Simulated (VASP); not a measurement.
Zn2O:

```
Zn O
1.0
     4.05470    0.00000    0.00000
     0.00000    4.05470    0.00000
     0.00000    0.00000    4.05470
Zn O
4 2
Cartesian
  1.0137 1.0137 1.0137
  1.0137 3.0410 3.0410
  3.0410 3.0410 1.0137
  3.0410 1.0137 3.0410
  0.0000 0.0000 0.0000
  2.0274 2.0274 2.0274
```

| Property | Result |
| --- | --- |
| Program | VASP 6.6.1 |
| Task | relaxation of cell and atoms |
| Functional | PBEsol |
| Potentials or basis | VASP PAW PBE potentials, release 64 (Zn, O) |
| Cutoff | 600 eV |
| k mesh | 6 × 6 × 6 |
| Occupations | gaussian, width 0.1 eV |
| Spin | no spin polarisation |

At the start: pressure 56.5 GPa; volume 11.11 Å³/atom.

How do energy, volume and symmetry change on relaxing?

Over 3 steps the energy falls by 564.4 meV/atom and the volume is 15.33 Å³/atom (+38.0 %); space group Pn-3m (No. 224, to 0.1 Å) before and after.

The path:
| step | energy change (eV) | largest force (eV/Å) | pressure (GPa) | volume (Å³) |
| --- | --- | --- | --- | --- |
| 1 | 0.0000 | 0.0000 | 56.47 | 66.66 |
| 2 | -2.5850 | 0.0000 | -11.24 | 112.03 |
| 3 | -3.3865 | 0.0000 | 0.31 | 91.98 |

Final structure:
```
Zn O
1.0
     4.51410    0.00000    0.00000
     0.00000    4.51410    0.00000
     0.00000    0.00000    4.51410
Zn O
4 2
Cartesian
  1.1285 1.1285 1.1285
  1.1285 3.3856 3.3856
  3.3856 3.3856 1.1285
  3.3856 1.1285 3.3856
  0.0000 0.0000 0.0000
  2.2571 2.2571 2.2571
```

Caveat: the volume moved by over 15 % at a fixed basis, so the end points are rough; the PAW data sets were made with another functional, which shifts forces and pressure a little.

Timing: the PBEsol cell relaxation behind this (6 atoms in its input) needed 2.7 min of wall time on one MPI rank of Intel Xeon 8259CL. The command was `mpirun -np 1 vasp_std > vasp.out`. The host was shared, so the time is rough.
